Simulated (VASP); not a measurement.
Input of a VASP 6.6.1 run:

POSCAR

```
Fe
1.0
    0.0000000000      2.4684855099      2.4684855099
    2.4684855099      0.0000000000      2.4684855099
    2.4684855099      2.4684855099      0.0000000000
Fe
2
Direct
    0.1250000000      0.1250000000      0.1250000000
    0.8750000000      0.8750000000      0.8750000000
```

File INCAR.step1:

```
  PREC = Accurate
  ENCUT = 520
  ISMEAR = -1
  SIGMA = 0.1
  LREAL = False
  LASPH = True
  NELM = 80
  NBANDS = 15
  GGA = PE
  ALGO = Normal
  EDIFF = 1E-4
  LWAVE = True
  LCHARG = False
```

File INCAR.step2:

```
  PREC = Accurate
  ENCUT = 520
  EDIFF = 1E-6
  ISMEAR = -1
  SIGMA = 0.1
  LREAL = False
  LASPH = True
  NELM = 80
  ALGO = Normal
  ISIF = 2
  LWAVE = False
  LCHARG = True
  METAGGA = R2SCAN
  LMIXTAU = True
  LELF = True
  LVHAR = True
  NBANDS = 15
  ISTART = 1
```

File KPOINTS:

```
Automatic mesh
0
Gamma
  13 13 13
```

Potentials or basis: VASP PAW PBE potentials, release 64 (Fe).

Launch:

```bash
$ cat potpaw_PBE.64/Fe/POTCAR > POTCAR
$ cp INCAR.step1 INCAR
$ mpirun -np 1 vasp_std > vasp.out
$ cp INCAR.step2 INCAR
$ mpirun -np 1 vasp_std > vasp.out
```

**Question.** What does it give for the pressure?

**Answer.** -11.7 GPa.

**Question.** What does it give for the band gap on the k mesh?

**Answer.** Zero (band 8 reaches 3.57 eV, above the bottom of band 9 at 2.81 eV).

Caveat: the PAW data sets were made with another functional, which shifts forces and pressure a little; the run has no spin polarisation. Spin polarisation is off, so any magnetic state and its effect on volume and gap are missing.

Cost: the r2SCAN single point behind this (2 atoms in its input) needed 1.7 min of wall time on one MPI rank of Intel Xeon 6975P-C (Granite Rapids). The host was shared with other jobs.
